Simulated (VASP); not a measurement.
# TaCl2F (P-6m2) in VASP: single point with PBE

Aim: the single point of TaCl2F with PBE.

Everything below comes from runs of VASP 6.6.1. Logs are shortened: lines on timing, memory, paths and dates and some standing lists are left out, and cuts for length are marked.

### Step 1. The cell of the first run

Symmetry: P-6m2, No. 187, hexagonal system. The conventional cell has a = 3.262 Å, b = 3.262 Å, c = 6.906 Å, α = 90.00°, β = 90.00°, γ = 120.00°. Within 3.3 Å of Ta (site symmetry -6m2) lie 6 Cl at 2.49 Å and 6 Ta at 3.26 Å. Cl (site symmetry 3m) has 3 Ta at 2.49 Å and 3 F at 2.62 Å and 7 Cl at 3.26 Å within 3.3 Å. Within 3.5 Å of F (site symmetry -6m2) lie 6 Cl at 2.62 Å and 6 F at 3.26 Å and 2 Ta at 3.45 Å.

The cell was generated, and may not be a known phase.

### Step 2. Single point, PBE

File INCAR:

```
SYSTEM = TaCl2F
ALGO     = Normal         ! electronic algorithm
EDIFF    = 1E-6           ! SCF threshold, eV
ENCUT    = 600            ! plane-wave cutoff, eV
GGA      = PE             ! functional
GGA_COMPAT= .FALSE.      
ISIF     = 2              ! what is computed and relaxed
ISMEAR   = 0              ! smearing method
LASPH    = .TRUE.         ! aspherical terms in the spheres
LCHARG   = .FALSE.        ! write CHGCAR
LREAL    = .FALSE.        ! projectors in reciprocal space
LWAVE    = .FALSE.        ! write WAVECAR
NBANDS   = 24             ! bands
NELM     = 120            ! most SCF steps
PREC     = Accurate       ! precision mode
SIGMA    = 0.15           ! smearing width, eV
```

File KPOINTS:

```
k-points
0
G
  3 3 3
  0 0 0
```

File POSCAR:

```
TaCl2F
1.0
    3.2619833175     -0.0000000019      0.0000000000
   -1.6309916571      2.8249604206      0.0000000000
    0.0000000000      0.0000000000      6.9057549163
Ta Cl F
1 2 1
Direct
    0.3333333333      0.6666666667      0.5000000000
    0.6666666667      0.3333333333      0.2641228129
    0.6666666667      0.3333333333      0.7358771871
    0.3333333333      0.6666666667      0.0000000000
```

Potentials or basis: VASP PAW PBE potentials, release 64 (Ta_pv, Cl, F).

Started as:

```bash
cat potpaw_PBE.64/Ta_pv/POTCAR potpaw_PBE.64/Cl/POTCAR potpaw_PBE.64/F/POTCAR > POTCAR
mpirun -np 1 vasp_std > vasp.out
```

OUTCAR:

```text
SYSTEM = TaCl2F
   EDIFF = 1E-6
   ENCUT = 600
   GGA = PE
   ISIF = 2
   ISMEAR = 0
   LASPH = .TRUE.
   LREAL = .FALSE.
   NELM = 120
   PREC = Accurate

 ion  position               nearest neighbor table
   1  0.333  0.667  0.500-   2 2.49   3 2.49   2 2.49   3 2.49   2 2.49   3 2.49
   2  0.667  0.333  0.264-   1 2.49   1 2.49   1 2.49
   3  0.667  0.333  0.736-   1 2.49   1 2.49   1 2.49
   4  0.333  0.667  0.000-

  LATTYP: Found a hexagonal cell.
 ALAT       =     3.2619833175
 C/A-ratio  =     2.1170417639

  Lattice vectors:

 A1 = (   3.2619833175,  -0.0000000019,   0.0000000000)
 A2 = (  -1.6309916571,   2.8249604206,   0.0000000000)
 A3 = (   0.0000000000,   0.0000000000,   6.9057549163)

Analysis of symmetry for initial positions (statically):
=====================================================================
 Subroutine PRICEL returns:
 Original cell was already a primitive cell.

 Routine SETGRP: Setting up the symmetry group for a
 hexagonal supercell.

 Subroutine GETGRP returns: Found 12 space group operations
 (whereof 12 operations were pure point group operations)
 out of a pool of 24 trial point group operations.

The static configuration has the point symmetry D_3h.

Analysis of symmetry for dynamics (positions and initial velocities):
=====================================================================
 Subroutine PRICEL returns:
 Original cell was already a primitive cell.

 Routine SETGRP: Setting up the symmetry group for a
 hexagonal supercell.

 Subroutine GETGRP returns: Found 12 space group operations
 (whereof 12 operations were pure point group operations)
 out of a pool of 24 trial point group operations.

The dynamic configuration has the point symmetry D_3h.

 Subroutine INISYM returns: Found 12 space group operations
 (whereof 12 operations are pure point group operations),
 and found     1 'primitive' translations

----------------------------------------------------------------------------------------

                                     Primitive cell

  volume of cell :      63.6364

  direct lattice vectors                    reciprocal lattice vectors
     3.261983317 -0.000000002  0.000000000     0.306561960  0.176993630  0.000000000
    -1.630991657  2.824960421  0.000000000     0.000000000  0.353987261  0.000000000
     0.000000000  0.000000000  6.905754916     0.000000000  0.000000000  0.144806761

  length of vectors
     3.261983317  3.261983317  6.905754916     0.353987261  0.353987261  0.144806761

  position of ions in fractional coordinates (direct lattice)
     0.333333333  0.666666667  0.500000000
     0.666666667  0.333333333  0.264122813
     0.666666667  0.333333333  0.735877187
     0.333333333  0.666666667  0.000000000

  ion indices of the primitive-cell ions
   primitive index   ion index
                 1           1
                 2           2
                 3           3
                 4           4

----------------------------------------------------------------------------------------

 KPOINTS: k-points

Automatic generation of k-mesh.
 Grid dimensions read from file:
 generate k-points for:    3    3    3

 Generating k-lattice:

  Cartesian coordinates                     Fractional coordinates (reciprocal lattice)
     0.102187320  0.058997877  0.000000000     0.333333333  0.000000000  0.000000000
     0.000000000  0.117995754  0.000000000     0.000000000  0.333333333  0.000000000
     0.000000000  0.000000000  0.048268920     0.000000000  0.000000000  0.333333333

  Length of vectors
     0.117995754  0.117995754  0.048268920

  Shift w.r.t. Gamma in fractional coordinates (k-lattice)
     0.000000000  0.000000000  0.000000000

 Subroutine IBZKPT returns following result:
 ===========================================

 Found      6 irreducible k-points:

 Following reciprocal coordinates:
            Coordinates               Weight
  0.000000  0.000000  0.000000      1.000000
  0.333333  0.000000  0.000000      6.000000
  0.333333  0.333333  0.000000      2.000000
  0.000000  0.000000  0.333333      2.000000
  0.333333  0.000000  0.333333     12.000000
  0.333333  0.333333  0.333333      4.000000
   k-points           NKPTS =      6   k-points in BZ     NKDIM =      6   number of bands    NBANDS=     24
   number of dos      NEDOS =    301   number of ions     NIONS =      4
   total plane-waves  NPLWV =  43904
   dimension x,y,z NGX =    28 NGY =   28 NGZ =   56
   dimension x,y,z NGXF=    56 NGYF=   56 NGZF=  112
   ions per type =               1   2   1
   NGX,Y,Z   is equivalent  to a cutoff of  14.27, 14.27, 13.48 a.u.
   NGXF,Y,Z  is equivalent  to a cutoff of  28.54, 28.54, 26.96 a.u.
 SYSTEM =  TaCl2F
   PREC   = accura    normal or accurate (medium, high low for compatibility)
   ISTART =      0    job   : 0-new  1-cont  2-samecut
   ICHARG =      2    charge: 1-file 2-atom 10-const
   ISPIN  =      1    spin polarized calculation?
   LNONCOLLINEAR =      F non collinear calculations
   LSORBIT =      F    spin-orbit coupling
   LASPH  =      T    aspherical Exc in radial PAW
   ENCUT  =  600.0 eV  44.10 Ry    6.64 a.u.   6.51  6.51 13.79*2*pi/ulx,y,z
   NELM   =    120;   NELMIN=  2; NELMDL= -5     # of ELM steps
   EDIFF  = 0.1E-05   stopping-criterion for ELM
   LREAL  =      F    real-space projection
   EDIFFG = 0.1E-04   stopping-criterion for IOM
   NSW    =      0    number of steps for IOM
   IBRION =     -1    ionic relax: 0-MD 1-quasi-New 2-CG
   NFREE  =      0    steps in history (QN), initial steepest desc. (CG)
   ISIF   =      2    stress and relaxation
   ISYM   =      2    0-nonsym 1-usesym 2-fastsym
   POTIM  = 0.5000    time-step for ionic-motion
   TEBEG  =    0.0;   TEEND  =   0.0 temperature during run
   PSTRESS=    0.0 pullay stress
   NELECT =      32.0000    total number of electrons
   NUPDOWN=      -1.0000    fix difference up-down
   EMIN   =  10.00;   EMAX   =-10.00  energy-range for DOS
   EFERMI =   0.00;   METHOD = LEGACY
   ISMEAR =     0;   SIGMA  =   0.15  broadening in eV -4-tet -1-fermi 0-gaus
   EFERMI_NEDOS =   21; number of points for ismear=-14 and -15
   IALGO  =     38    algorithm
   IMIX   =      4    mixing-type and parameters
     AMIX     =   0.40;   BMIX     =  1.00
     AMIX_MAG =   1.60;   BMIX_MAG =  1.00
  volume/ion in A,a.u.               =      15.91       107.36
  Fermi-wavevector in a.u.,A,eV,Ry     =   1.301836  2.460114 23.058854  1.694778
  Thomas-Fermi vector in A             =   2.432944
   LORBIT       =      0    0 simple, 1 ext, 2 COOP (PROOUT), +10 PAW based schemes
   GGA     = PE    functional components
   LHFCALC =     F    Hartree Fock is set to
   AEXX    =    0.0000 exact exchange contribution
   IVDW    =     0    specifies the selected vdW correction
   LEPSILON=     F    determine dielectric tensor
   LRPA    =     F    only Hartree local field effects (RPA)
 non-spin polarized calculation
 Gauss-broadening in eV      SIGMA  =   0.15
  energy-cutoff  :      600.00
  volume of cell :       63.64
 maximum number of plane-waves:      2158
 NGX is ok and might be reduce to    28
   NGX = 13   NGY = 13   NGZ = 27

 number of electron      31.9999993 magnetization

 Free energy of the ion-electron system (eV)
  ---------------------------------------------------
  ext. energy  EPLUGINS =         0.00000000
  ---------------------------------------------------
  free energy    TOTEN  =       -20.99871007 eV

  energy without entropy =      -20.99871007  energy(sigma->0) =      -20.99871007

 E-fermi :   5.0136     XC(G=0): -10.7682

 val. band max:        4.4203155293   @ k =   0.0000   0.0000   0.0000
 cond. band min:       5.6289511027   @ k =   0.0000   0.0000   0.3333
 fundamental gap:      1.2086355735
 Fermi energy:         5.0136373369

 k-point     1 :       0.0000    0.0000    0.0000
  band No.  band energies     occupation
      1     -31.1292      2.00000
      2     -30.8138      2.00000
      3     -30.8137      2.00000
      4     -15.0812      2.00000
      5     -13.1664      2.00000
      6     -12.5713      2.00000
[... 16 lines left out ...]
     23      14.0422      0.00000
     24      14.6466      0.00000

 k-point     2 :       0.3333    0.0000    0.0000
  band No.  band energies     occupation
      1     -31.0877      2.00000
      2     -31.0727      2.00000
      3     -30.8766      2.00000
      4     -14.7722      2.00000
      5     -12.5483      2.00000
      6     -12.3154      2.00000
[... 16 lines left out ...]
     23      12.9221      0.00000
     24      15.2029      0.00000

 k-point     3 :       0.3333    0.3333    0.0000
  band No.  band energies     occupation
      1     -31.0871      2.00000
      2     -31.0444      2.00000
      3     -31.0444      2.00000
      4     -14.6342      2.00000
      5     -12.1887      2.00000
      6     -12.1587      2.00000
[... 16 lines left out ...]
     23      14.3850      0.00000
     24      14.5524      0.00000

 k-point     4 :       0.0000    0.0000    0.3333
  band No.  band energies     occupation
      1     -31.1292      2.00000
      2     -30.8137      2.00000
      3     -30.8137      2.00000
      4     -15.0282      2.00000
      5     -13.4243      2.00000
      6     -12.3485      2.00000
[... 16 lines left out ...]
     23      14.6125      0.00000
     24      14.6292      0.00000

 k-point     5 :       0.3333    0.0000    0.3333
  band No.  band energies     occupation
      1     -31.0877      2.00000
      2     -31.0727      2.00000
      3     -30.8766      2.00000
      4     -14.7640      2.00000
      5     -12.6090      2.00000
      6     -12.2661      2.00000
[... 16 lines left out ...]
     23      12.7598      0.00000
     24      15.5657      0.00000

 k-point     6 :       0.3333    0.3333    0.3333
  band No.  band energies     occupation
      1     -31.0871      2.00000
      2     -31.0444      2.00000
      3     -31.0444      2.00000
      4     -14.6331      2.00000
      5     -12.2029      2.00000
      6     -12.1455      2.00000
[... 16 lines left out ...]
     23      14.2105      0.00000
     24      14.9008      0.00000

------------------------ aborting loop because EDIFF is reached ----------------------------------------

  FORCE on cell =-STRESS in cart. coord.  units (eV):
  Direction    XX          YY          ZZ          XY          YZ          ZX
  --------------------------------------------------------------------------------------
  -------------------------------------------------------------------------------------
  Total        0.0110139      0.0110139      0.2651345      0.0000000      0.0000000      0.0000000
  in kB        0.2772988      0.2772988      6.6753107      0.0000000      0.0000000      0.0000000
  external PRESSURE =       2.4099694 kB  Pullay stress =       0.0000000 kB

 VOLUME and BASIS-vectors are now :
 -----------------------------------------------------------------------------
  energy-cutoff  :      600.00
  volume of cell :       63.64
      direct lattice vectors                 reciprocal lattice vectors
     3.261983317 -0.000000002  0.000000000     0.306561960  0.176993630  0.000000000
    -1.630991657  2.824960421  0.000000000     0.000000000  0.353987261  0.000000000
     0.000000000  0.000000000  6.905754916     0.000000000  0.000000000  0.144806761

 POSITION                                       TOTAL-FORCE (eV/Angst)
 -----------------------------------------------------------------------------------
      0.00000      1.88331      3.45288         0.000000     -0.000000      0.000000
      1.63099      0.94165      1.82397        -0.000000      0.000000      0.051282
      1.63099      0.94165      5.08179        -0.000000     -0.000000     -0.051282
      0.00000      1.88331      0.00000        -0.000000      0.000000      0.000000
 -----------------------------------------------------------------------------------
    total drift:                                0.000000     -0.000000     -0.000000

  FREE ENERGIE OF THE ION-ELECTRON SYSTEM (eV)
  ---------------------------------------------------
  free  energy   TOTEN  =       -20.9987100702 eV

  energy  without entropy=      -20.9987100690  energy(sigma->0) =      -20.99871007
```

Wall time 9.9 s (1 thread of Intel Xeon 8481C, shared host); peak memory 0.2 GiB.

Results:

| Quantity | Value |
| --- | --- |
| Free energy | -20.9987 eV |
| Pressure | 0.2 GPa |
| Largest force | 0.051 eV/Å |
| Band gap on the k mesh | 1.21 eV (least direct gap 1.25 eV) |

Forces in eV/Å, atoms in the order of the input:
```
Ta   0.000  0.000  0.000
Cl   0.000  0.000  0.051
Cl   0.000  0.000 -0.051
F    0.000  0.000  0.000
```

Caveat: the k points lie up to 0.74 Å⁻¹ apart; spin-orbit coupling is left out, which moves the levels of the heavy elements. A k mesh can miss the band edges.
